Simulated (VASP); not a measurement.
## Br: single point with r2SCAN

Br:

```
Br
1.0
     2.65828    0.00000    0.00000
     0.00000    2.65828    0.00000
     0.00000    0.00000    2.65828
Br
1
Direct
  0.00000 0.00000 0.00000
```

* Program: VASP 6.6.1
* Task: single point
* Functional: r2SCAN
* Potentials or basis: VASP PAW PBE potentials, release 64 (Br)
* Cutoff: 550 eV
* k mesh: 7 × 7 × 7
* Occupations: fermi-dirac, width 0.1 eV
* Spin: no spin polarisation
* Dipole correction: no
* Further INCAR settings: ALGO = Normal; EDIFF = 1e-06; NBANDS = 10

```yaml
Pressure: 44.9 GPa
Band_gap_on_the_k_mesh: zero (an odd number of electrons rules out a gap without spin polarisation)
```

Levels at points of the mesh, in eV from the Fermi level:
| k point | band 1 | band 2 | band 3 | band 4 | band 5 | band 6 |
| --- | --- | --- | --- | --- | --- | --- |
| (0.00, 0.00, 0.00) | -20.46 | -0.21 | -0.21 | -0.21 | 7.80 | 7.80 |

Run time: 12 s on 1 thread of Intel(R) Xeon(R) Processor (Emerald Rapids), on a shared host, peak memory 0.12 GiB.

Caveat: the cell stands under pressure; the PAW data sets were made with another functional, which shifts forces and pressure a little; an odd number of electrons without spin polarisation forces a metal; a magnetic or distorted state may lie lower.
